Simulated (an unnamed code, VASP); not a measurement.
## Two plane-wave programs on AlNi

```xyz
12
Lattice="2.8324 0.0000 0.0000 0.0000 4.0056 0.0000 0.0000 0.0000 24.0139" Properties=species:S:1:pos:R:3 pbc="T T T"
Ni    0.0000    0.0000    7.1224
Ni    0.0000    2.0028    9.0163
Ni    0.0000    0.0000   10.9944
Ni    0.0000    2.0028   13.0195
Ni    0.0000    0.0000   14.9976
Ni    0.0000    2.0028   16.8915
Al    1.4162    2.0028    6.9162
Al    1.4162    0.0000    9.0074
Al    1.4162    2.0028   11.0136
Al    1.4162    0.0000   13.0003
Al    1.4162    2.0028   15.0065
Al    1.4162    4.0056   17.0977
```

Alike in both runs: functional LDA; k mesh 14 × 10 × 1; occupations methfessel-paxton of order 1, width 0.1 eV; no spin polarisation.

The unnamed code relaxed the structure, and its values are those at the end. VASP's run is a single point on that final structure, the one shown.

|  | VASP | unnamed code |
| --- | --- | --- |
| version | VASP 6.6.1 | unnamed code |
| potentials or method | VASP PAW LDA potentials, release 64 (Ni, Al), cutoff 520 eV | scalar-relativistic, plane waves, PAW |
| valence electrons in the cell | 78 | 126 |

|  | VASP | unnamed code | unnamed code less VASP |
| --- | --- | --- | --- |
| gap on the k mesh at the Fermi level (eV) | none | none | - |
| rms of the force components (eV/Å) | 0.010 | 0.003 | -0.0070 |

The unnamed code warns that its potentials were made for another functional, while VASP's fit it. LDA's correlation is that of Perdew and Zunger in VASP and of Perdew and Wang (1992) in the unnamed code. A gap of «none» marks a metal or a gap that the smearing closes. VASP's potentials hold 78 valence electrons a cell and the unnamed code's 126, so a difference there can come from the potentials and not from the codes.

How long it took:

|  | unnamed code | VASP |
| --- | --- | --- |
| wall time | 123 s | not given |
| run on | 4 threads | 1 core |
| processor | Intel Xeon Platinum 8259CL (Skylake/Cascade Lake) | Intel Xeon 8259CL |
| launch command | `dft run input.yaml --threads 4 --pin off --max-ram 10240MiB --backend cpu --events-out ev --progress --plain --runs-dir out` | `mpirun -np 1 vasp_std > vasp.out` |

Each time is that of a single run on a shared host, so it is rough. The unnamed code's time covers its whole relaxation, of 5 steps. The unnamed code was a development build.
